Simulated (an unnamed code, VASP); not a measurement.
## Two plane-wave programs on AlSiN

File INCAR:

```
PREC = Accurate ; ENCUT = 1330
EDIFF = 1E-7 ; ISMEAR = 0
SIGMA = 0.1 ; LREAL = F
LASPH = T ; NELM = 120
ALGO = Normal ; ISIF = 3
LWAVE = F ; LCHARG = F
GGA = PE ; IBRION = 2
NSW = 90 ; EDIFFG = -0.04
GGA_COMPAT = F ; NELMIN = 4
```

The input KPOINTS:

```
Automatic mesh
0
Gamma
  6 6 6
```

POSCAR

```
AlSiN
1.0
    3.6457866300      0.0000000000      0.0000000000
   -1.8228933200      3.1573438400      0.0000000000
    0.0000000000      0.0000000000      3.6615969000
Al Si N
1 1 1
Direct
    0.6666666700      0.3333333300      0.5000000000
    0.0000000000      0.0000000000      0.0000000000
    0.3333333300      0.6666666700      0.5000000000
```

Input for the unnamed code:

```yaml
crystal:
  lattice:
    - [3.64578663, 0.0, 0.0]
    - [-1.82289332, 3.15734384, 0.0]
    - [0.0, 0.0, 3.6615969]
  atoms:
    - { symbol: Al, position: [0.66666667, 0.33333333, 0.5] }
    - { symbol: Si, position: [0.0, 0.0, 0.0] }
    - { symbol: "N", position: [0.33333333, 0.66666667, 0.5] }
basis:
  ecutwfc: 420
kpoints:
  mp_grid: { grid: [6, 6, 6] }
hamiltonian:
  xc: pbe
scf:
  occupations: { method: gaussian, width: 0.1 }
  lower_state_search: "off"
output:
  forces: true
  stress: true
  eigenvalues: true
relax:
  adjacent_minimum: "off"
  f_tol: 0.04
  max_steps: 70
  cell: { stress_tol: 0.4 }
```

Change from the starting cell: species swapped into the CeCuSi type (P-6m2, No. 187).

Alike in both runs: task relaxation of cell and atoms; functional PBE; k mesh 6 × 6 × 6; occupations gaussian, width 0.1 eV; no spin polarisation.

```csv
,VASP,unnamed code
version,VASP 6.6.1,unnamed code
potentials or method,"VASP PAW PBE potentials, release 64 (Al, Si, N_h)","scalar-relativistic, plane waves, PAW"
plane-wave cutoff (eV),1330,420
valence electrons in the cell,12,12
```

VASP gave:

| Quantity | Value |
| --- | --- |
| gap on the k mesh at the Fermi level, each at its own relaxed structure (eV) | none |
| relaxed volume (Å³/atom) | 15.93 |
| relaxed length of the cell vector where the two differ most in proportion (Å) | 5.853 |

**Question.** Which values does the unnamed code return?

**Answer.** gap on the k mesh at the Fermi level, each at its own relaxed structure (eV): none; relaxed volume (Å³/atom): 17.40; relaxed length of the cell vector where the two differ most in proportion (Å): 6.427.

A gap of «none» marks a metal or a gap that the smearing closes. One of these differences is far larger than is usual between the two programs; its cause wasn't traced.

Run times:

- unnamed code: 105 s of wall time on 1 thread of an Intel Xeon at 2.5 GHz (Skylake/Cascade Lake), started by `dft run input.yaml --threads 1 --pin off --max-ram 2560MiB --backend cpu --events-out ev --progress --plain --runs-dir out`.

Each time is that of a single run on a host shared with other jobs, which can slow it. The unnamed code's time covers its whole relaxation, of 23 steps. The unnamed code was a development build.
